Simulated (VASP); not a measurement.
A run of VASP 6.6.1 is set up as follows.

The input INCAR:

```
ALGO     = Normal         # electronic algorithm
EDIFF    = 1E-6           # SCF threshold, eV
ENCUT    = 500            # plane-wave cutoff, eV
GGA      = PS             # functional
GGA_COMPAT= False        
ISIF     = 2              # what is computed and relaxed
ISMEAR   = -1             # smearing method
LASPH    = True           # aspherical terms in the spheres
LCHARG   = False          # write CHGCAR
LREAL    = False          # projectors in reciprocal space
LWAVE    = False          # write WAVECAR
NBANDS   = 15             # bands
NELM     = 120            # most SCF steps
PREC     = Accurate       # precision mode
SIGMA    = 0.02           # smearing width, eV
```

The input KPOINTS:

```
k-points
0
Gamma
  4 4 4
```

POSCAR

```
SnH2
1.0
    0.0000000000      2.6545080103      2.6545080103
    2.6545080103      0.0000000000      2.6545080103
    2.6545080103      2.6545080103      0.0000000000
Sn H
1 2
Direct
    0.0000000000      0.0000000000      0.0000000000
    0.2500000000      0.2500000000      0.2500000000
    0.7500000000      0.7500000000      0.7500000000
```

Potentials or basis: VASP PAW PBE potentials, release 64 (Sn_d, H).

Run with:

```sh
$ cat potpaw_PBE.64/Sn_d/POTCAR potpaw_PBE.64/H/POTCAR > POTCAR
$ mpirun -np 1 vasp_std > vasp.out
```

Question: What does it give for the pressure?

Answer: -3.0 GPa.

Question: Predict the band gap on the k mesh.

Answer: Zero (bands 8 and 9 overlap by 5.53 eV).

Caveat: the k points lie up to 0.51 Å⁻¹ apart, too coarse for converged energies and pressures of a metal; the structure was generated, so it needn't be the stable form of SnH2; the PAW data sets were made with another functional, which shifts forces and pressure a little; spin-orbit coupling is left out, which moves the levels of the heavy elements.

The PBEsol single point behind this (3 atoms in its input) took 6.5 s of wall time on one MPI rank of AMD EPYC (Zen 3). The host was shared with other jobs, which can slow a run.
